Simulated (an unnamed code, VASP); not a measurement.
# One calculation of BeN, two programs

POSCAR

```
BeN
1.0
    1.3773940000      2.3857140000      0.0000000000
   -1.3773940000      2.3857140000      0.0000000000
    0.0000000000      0.0000000000      4.4737490000
Be N
2 2
Direct
    0.3333300000      0.3333400000      0.0000000000
    0.6666600000      0.6666700000      0.5000000000
    0.3333300000      0.3333400000      0.3773000000
    0.6666600000      0.6666700000      0.8773000000
```

Contents of INCAR.step1:

```
SYSTEM = BeN
ALGO = Normal
EDIFF = 1E-5
ENCUT = 660
GGA = PE
GGA_COMPAT = .False.
ISMEAR = -1
LASPH = .True.
LCHARG = .False.
LREAL = .False.
LWAVE = .True.
NBANDS = 15
NELM = 120
PREC = Accurate
SIGMA = 0.1
```

File INCAR.step2:

```
SYSTEM = BeN
ALGO = Normal
EDIFF = 1E-6
ENCUT = 660
GGA_COMPAT = .False.
ISIF = 2
ISMEAR = -1
ISTART = 1
LASPH = .True.
LCHARG = .False.
LMIXTAU = .True.
LREAL = .False.
LWAVE = .False.
METAGGA = R2SCAN
NBANDS = 15
NELM = 120
PREC = Accurate
SIGMA = 0.1
```

The input KPOINTS:

```
k-points
0
Gamma
  14 14 8
  0 0 0
```

Input for the unnamed code:

```yaml
crystal:
  lattice:
    - [1.377394, 2.385714, 0.0]
    - [-1.377394, 2.385714, 0.0]
    - [0.0, 0.0, 4.473749]
  atoms:
    - { symbol: Be, position: [0.33333, 0.33334, 0.0] }
    - { symbol: Be, position: [0.66666, 0.66667, 0.5] }
    - { symbol: "N", position: [0.33333, 0.33334, 0.3773] }
    - { symbol: "N", position: [0.66666, 0.66667, 0.8773] }
  symmetry: { tolerance: 0.0003 }
kpoints:
  mp_grid: { grid: [14, 14, 8], shift: [0, 0, 0] }
  band_path:
    path:
      - [0.0, 0.0, 0.0]
      - [0.5, 0.0, 0.0]
      - [0.66666667, 0.33333333, 0.0]
      - [0.0, 0.0, 0.0]
      - [0.0, 0.0, 0.5]
      - [0.5, 0.0, 0.5]
      - [0.66666667, 0.33333333, 0.5]
      - [0.0, 0.0, 0.5]
      - [0.5, 0.0, 0.5]
      - [0.5, 0.0, 0.0]
      - [0.66666667, 0.33333333, 0.5]
    npoints: 6
magnetization:
  spin_polarized: false
scf:
  occupations: { method: fermi_dirac }
  lower_state_search: "off"
  max_iter: 200
hamiltonian:
  pseudopotentials: { kind: paw }
  xc: r2scan
basis:
  ecutwfc: 500
  fft_grid_basis: typed
output:
  forces: true
  stress: true
  eigenvalues: true
  bader: true
  populations: true
  elf: true
  write_potential: true
  volumetric_format: npy
  dos:
    e_range: [-12, 8]
    de: 0.05
    projected: { site_lists: { Be: [Be], "N": ["N"] } }
checkpoint:
  read: saved_state
```

Alike in both runs: task single point; functional r2SCAN; k mesh 14 × 14 × 8; no spin polarisation.

```csv
,VASP,unnamed code
version,VASP 6.6.1,unnamed code
potentials or method,"VASP PAW PBE potentials, release 64 (Be, N)",PAW plane waves
plane-wave cutoff (eV),660,500
occupations,"fermi-dirac, width 0.1 eV",fermi-dirac
valence electrons in the cell,14,14
```

|  | VASP | unnamed code | unnamed code less VASP |
| --- | --- | --- | --- |
| pressure (GPa) | 9.9 | 9.2 | -0.73 |
| traceless stress, the component that is largest in VASP (GPa) | -1.14 | -1.15 | -0.003 |
| rms of the force components (eV/Å) | 0.048 | 0.051 | +0.0024 |

VASP's potentials were made for PBE, not for r2SCAN. Atom by atom the forces differ by 0.002 eV/Å (rms over components). The unnamed code's warnings: structure snapped to symmetry.
